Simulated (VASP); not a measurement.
# Ti2C (R-3m) in VASP: further runs, part 2 of 2

VASP 6.6.1.

### 5 Single point, r2SCAN

File POSCAR:

```
Ti2C
1.0
    1.5406981810      0.8895225095      4.8137698526
   -1.5406981810      0.8895225095      4.8137698526
    0.0000000000     -1.7790450190      4.8137698526
Ti C
2 1
Direct
    0.2454978300      0.2454978300      0.2454978300
    0.7545021700      0.7545021700      0.7545021700
    0.5000000000      0.5000000000      0.5000000000
```

File INCAR.step1:

```
SYSTEM = Ti2C
PREC = Accurate
ENCUT = 1430
ISMEAR = 0
SIGMA = 0.1
LREAL = .FALSE.
LASPH = .TRUE.
NELM = 120
NBANDS = 21
GGA = PE
ALGO = Normal
EDIFF = 1E-5
LWAVE = .TRUE.
LCHARG = .FALSE.
GGA_COMPAT = .FALSE.
```

File INCAR.step2:

```
SYSTEM = Ti2C
PREC = Accurate
ENCUT = 1430
EDIFF = 1E-6
ISMEAR = 0
SIGMA = 0.1
LREAL = .FALSE.
LASPH = .TRUE.
NELM = 120
ALGO = Normal
ISIF = 2
LWAVE = .FALSE.
LCHARG = .TRUE.
METAGGA = R2SCAN
LMIXTAU = .TRUE.
LELF = .TRUE.
LVHAR = .TRUE.
NBANDS = 21
ISTART = 1
GGA_COMPAT = .FALSE.
```

File KPOINTS:

```
Automatic mesh
0
G
  9 9 9
  0 0 0
```

Potentials or basis: VASP PAW PBE potentials, release 64 (Ti_sv, C_h).

The run is started by

```console
$ cat potpaw_PBE.64/Ti_sv/POTCAR potpaw_PBE.64/C_h/POTCAR > POTCAR
$ cp INCAR.step1 INCAR
$ mpirun -np 1 vasp_std > vasp.out
$ cp INCAR.step2 INCAR
$ mpirun -np 1 vasp_std > vasp.out
```

OUTCAR:

```text
SYSTEM = Ti2C
   PREC = Accurate
   ENCUT = 1430
   EDIFF = 1E-6
   ISMEAR = 0
   LREAL = .FALSE.
   LASPH = .TRUE.
   NELM = 120
   ISIF = 2
   METAGGA = R2SCAN
   ISTART = 1

 ion  position               nearest neighbor table
   1  0.245  0.245  0.245-   3 2.11   3 2.11   3 2.11   2 2.89   2 2.89   2 2.89
   2  0.755  0.755  0.755-   3 2.11   3 2.11   3 2.11   1 2.89   1 2.89   1 2.89
   3  0.500  0.500  0.500-   1 2.11   2 2.11   1 2.11   1 2.11   2 2.11   2 2.11

  LATTYP: Found a trigonal (rhomboedric) cell.
 ALAT       =     5.1319958470
 COS(alpha) =     0.8197428324

  Lattice vectors:

 A1 = (   1.5406981810,   0.8895225095,   4.8137698526)
 A2 = (  -1.5406981810,   0.8895225095,   4.8137698526)
 A3 = (   0.0000000000,  -1.7790450190,   4.8137698526)

Analysis of symmetry for initial positions (statically):
=====================================================================
 Subroutine PRICEL returns:
 Original cell was already a primitive cell.

 Routine SETGRP: Setting up the symmetry group for a
 trigonal (rhombohedral) supercell.

 Subroutine GETGRP returns: Found 12 space group operations
[... 163 lines left out ...]
  free energy    TOTEN  =       -38.06969174 eV

  energy without entropy =      -38.05981687  energy(sigma->0) =      -38.06475430

 E-fermi :   8.6745     XC(G=0): -12.7244

 val. band max:        8.6604909744   @ k =  -0.4444   0.4444   0.3333
 cond. band min:       8.6811920329   @ k =  -0.3333   0.3333   0.2222
 fundamental gap:      0.0207010585
 Fermi energy:         8.6744782917

 k-point     1 :       0.0000    0.0000    0.0000
  band No.  band energies     occupation
      1     -50.5160      2.00000
      2     -50.4115      2.00000
      3     -26.0533      2.00000
      4     -25.5223      2.00000
      5     -25.5223      2.00000
      6     -25.4703      2.00000
[... 565 lines left out ...]
     20      12.2737      0.00000
     21      12.7304      0.00000

 [... further k-points ...]

------------------------ aborting loop because EDIFF is reached ----------------------------------------

  FORCE on cell =-STRESS in cart. coord.  units (eV):
  Direction    XX          YY          ZZ          XY          YZ          ZX
  --------------------------------------------------------------------------------------
  -------------------------------------------------------------------------------------
  Total        0.0455130      0.0455130      0.0945265      0.0000000     -0.0000000      0.0000000
  in kB        1.8421912      1.8421912      3.8260709      0.0000000     -0.0000000      0.0000000
  external PRESSURE =       2.5034845 kB  Pullay stress =       0.0000000 kB

 VOLUME and BASIS-vectors are now :
 -----------------------------------------------------------------------------
  energy-cutoff  :     1430.00
  volume of cell :       39.58
      direct lattice vectors                 reciprocal lattice vectors
     1.540698181  0.889522510  4.813769853     0.324528195  0.187366441  0.069245798
    -1.540698181  0.889522510  4.813769853    -0.324528195  0.187366441  0.069245798
     0.000000000 -1.779045019  4.813769853     0.000000000 -0.374732882  0.069245798

 POSITION                                       TOTAL-FORCE (eV/Angst)
 -----------------------------------------------------------------------------------
      0.00000      0.00000      3.54531        -0.000000     -0.000000      0.008040
      0.00000      0.00000     10.89600        -0.000000      0.000000     -0.008040
      0.00000      0.00000      7.22065         0.000000      0.000000     -0.000000
 -----------------------------------------------------------------------------------
    total drift:                                0.000000      0.000000     -0.000000

  FREE ENERGIE OF THE ION-ELECTRON SYSTEM (eV)
  ---------------------------------------------------
  free  energy   TOTEN  =       -38.0696917352 eV

  energy  without entropy=      -38.0598168720  energy(sigma->0) =      -38.06475430
```

OSZICAR.step1:

```text
N       E                     dE             d eps       ncg     rms          rms(c)
DAV:   1     0.429021712852E+03    0.42902E+03   -0.25650E+04  3570   0.323E+03
DAV:   2     0.216331573281E+02   -0.40739E+03   -0.39678E+03  3580   0.693E+02
DAV:   3    -0.310649548377E+02   -0.52698E+02   -0.51279E+02  6087   0.182E+02
DAV:   4    -0.345680155215E+02   -0.35031E+01   -0.34929E+01  4965   0.495E+01
DAV:   5    -0.347864186343E+02   -0.21840E+00   -0.21833E+00  5281   0.911E+00    0.207E+01
DAV:   6    -0.271075527704E+02    0.76789E+01   -0.59890E+01  4705   0.602E+01    0.558E+00
DAV:   7    -0.268441311941E+02    0.26342E+00   -0.39845E+00  5370   0.171E+01    0.365E+00
DAV:   8    -0.268410995116E+02    0.30317E-02   -0.33987E-01  4064   0.471E+00    0.650E-01
DAV:   9    -0.268410086257E+02    0.90886E-04   -0.36520E-02  5592   0.158E+00    0.603E-01
DAV:  10    -0.268436688959E+02   -0.26603E-02   -0.65293E-03  4009   0.826E-01    0.507E-02
DAV:  11    -0.268436234435E+02    0.45452E-04   -0.11596E-03  5588   0.239E-01    0.507E-02
DAV:  12    -0.268436305738E+02   -0.71302E-05   -0.81685E-05  4092   0.930E-02
   1 F= -.26843631E+02 E0= -.26838635E+02  d E =-.999028E-02
```

It took 41 min on 1 thread of Intel Xeon Platinum 8488C (Sapphire Rapids), shared host; peak memory 0.84 GiB.

Results:

```yaml
Free_energy: -38.0697 eV
Pressure: 0.3 GPa
Largest_force: 0.008 eV/Å
Band_gap_on_the_k_mesh: zero (bands 14 and 15 overlap by 0.90 eV)
```

Forces in eV/Å, atoms in the order of the input:
```
Ti   0.000  0.000  0.008
Ti   0.000  0.000 -0.008
C    0.000  0.000  0.000
```

Caveat: the PAW data sets were made with another functional, which shifts forces and pressure a little.

### 6 The runs side by side

```tsv
k mesh	smearing	gap on the mesh (eV)	pressure (GPa)	largest force (eV/Å)
9 × 9 × 9	gaussian 0.01 eV	none	0.2	-
6 × 6 × 6	gaussian 0.1 eV	none	0.4	0.01
6 × 6 × 6, shifted	gaussian 0.1 eV	none	0.4	0.01
9 × 9 × 9	gaussian 0.1 eV	none	0.3	0.01
```

Alike in all rows: task single point; level r2SCAN; potentials or basis VASP PAW PBE potentials, release 64 (Ti_sv, C_h); no spin polarisation; cell as given; cutoff (eV) 1430.

Caveats: some runs use coarse meshes; the PAW data sets were made with another functional, which shifts forces and pressure a little.

Absolute energies hang on the potentials; compare differences alone.

The gap in the log of VASP goes by the Fermi energy; the results here count the filled bands.